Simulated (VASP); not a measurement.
Wanted: the native input for a VASP 6.6.1 run.

| Quantity | Value |
| --- | --- |
| Task | single point |
| Functional | PBE |
| Potentials or basis | VASP PAW PBE potentials, release 64 (Cd, Se, S) |
| Cutoff | 520 eV |
| k mesh | 4 × 4 × 4 |
| Occupations | gaussian, width 0.1 eV |
| Spin | no spin polarisation |
| Dipole correction | no |
| Further INCAR settings | ALGO = Normal; EDIFF = 1e-06; NBANDS = 46 |

The structure of Cd4SeS3 lies in POSCAR:

```
Cd4SeS3
1.0
    5.9929311617      0.0000000000      0.0000000000
    0.0000000000      5.9929311617      0.0000000000
   -2.9964655808     -2.9964655808      5.9891464308
Cd Se S
4 1 3
Direct
    0.3707581144      0.8851041164      0.2558622308
    0.8851041164      0.3707581144      0.2558622308
    0.1148958836      0.1148958836      0.7441377692
    0.6292418856      0.6292418856      0.7441377692
    0.5000000000      0.5000000000      0.0000000000
    0.2500000000      0.7500000000      0.5000000000
    0.7500000000      0.2500000000      0.5000000000
    0.0000000000      0.0000000000      0.0000000000
```

The input as run:

INCAR

```
ALGO = Normal
EDIFF = 1E-6
ENCUT = 520
GGA = PE
ISIF = 2
ISMEAR = 0
LASPH = T
LCHARG = F
LREAL = F
LWAVE = F
NBANDS = 46
NELM = 80
PREC = Accurate
SIGMA = 0.1
```

KPOINTS

```
k-points
0
Gamma
  4 4 4
```

Potentials or basis: VASP PAW PBE potentials, release 64 (Cd, Se, S).

Launch:

```console
$ cat potpaw_PBE.64/Cd/POTCAR potpaw_PBE.64/Se/POTCAR potpaw_PBE.64/S/POTCAR > POTCAR
$ mpirun -np 1 vasp_std > vasp.out
```

Results of the run:

```yaml
Pressure: 0.3 GPa
Largest_force: 0.009 eV/Å
Band_gap_on_the_k_mesh: 0.89 eV
```

It took 3.4 min on 1 thread of Intel(R) Xeon(R) Platinum 8488C (Sapphire Rapids), with other jobs on the host, peak memory 0.39 GiB.
